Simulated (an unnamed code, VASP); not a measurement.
One calculation of Pt, two programs

File INCAR:

```
PREC = Accurate
ENCUT = 520
EDIFF = 1E-7
ISMEAR = 0
SIGMA = 0.1
LREAL = False
LASPH = True
NELM = 60
ALGO = Fast
ISIF = 2
LWAVE = False
LCHARG = False
NBANDS = 11
```

File KPOINTS:

```
Automatic mesh
0
Gamma
  8 8 8
```

Contents of POSCAR:

```
Pt
1.0
    0.0000000000      1.9715751800      1.9715751800
    1.9715751800      0.0000000000      1.9715751800
    1.9715751800      1.9715751800      0.0000000000
Pt
1
Direct
    0.0000000000      0.0000000000      0.0000000000
```

Input for the unnamed code:

```yaml
crystal:
  lattice:
    - [0.0, 1.97157518, 1.97157518]
    - [1.97157518, 0.0, 1.97157518]
    - [1.97157518, 1.97157518, 0.0]
  atoms:
    - { symbol: Pt, position: [0.0, 0.0, 0.0] }
basis:
  ecutwfc: 420
kpoints:
  mp_grid: { grid: [8, 8, 8] }
hamiltonian:
  xc: lda
  pseudopotentials: { kind: paw, paw: { folder: soft_1 } }
scf:
  occupations: { method: gaussian, width: 0.1 }
output:
  forces: true
  stress: true
  eigenvalues: true
```

Alike in both runs: task single point; functional LDA; k mesh 8 × 8 × 8; occupations gaussian, width 0.1 eV; no spin polarisation.

|  | VASP | unnamed code |
| --- | --- | --- |
| version | VASP 6.6.1 | unnamed code |
| potentials or method | VASP PAW LDA potentials, release 64 (Pt), cutoff 520 eV | scalar-relativistic, plane waves, PAW |
| valence electrons in the cell | 10 | 18 |

```csv
,VASP,unnamed code,unnamed code less VASP
gap on the k mesh at the Fermi level (eV),none,none,-
pressure (GPa),-10.4,-11.1,-0.68
```

LDA's correlation is that of Perdew and Zunger in VASP and of Perdew and Wang (1992) in the unnamed code. A gap of «none» marks a metal or a gap that the smearing closes. VASP's potentials hold 10 valence electrons a cell and the unnamed code's 18, so a difference there can come from the potentials and not from the codes.

Neither program's run includes spin-orbit coupling.

How long it took:

- unnamed code: 4.3 s of wall time on 4 threads of an Intel Xeon Platinum 8259CL (Skylake/Cascade Lake), started by `dft run input.yaml --threads 4 --pin off --max-ram 10240MiB --backend cpu --events-out ev --progress --plain --runs-dir out`.

Each run was timed once on a shared host, so it is rough. A run may also have computed things that aren't shown. The unnamed code was a development build. These times show the scale of the cost.
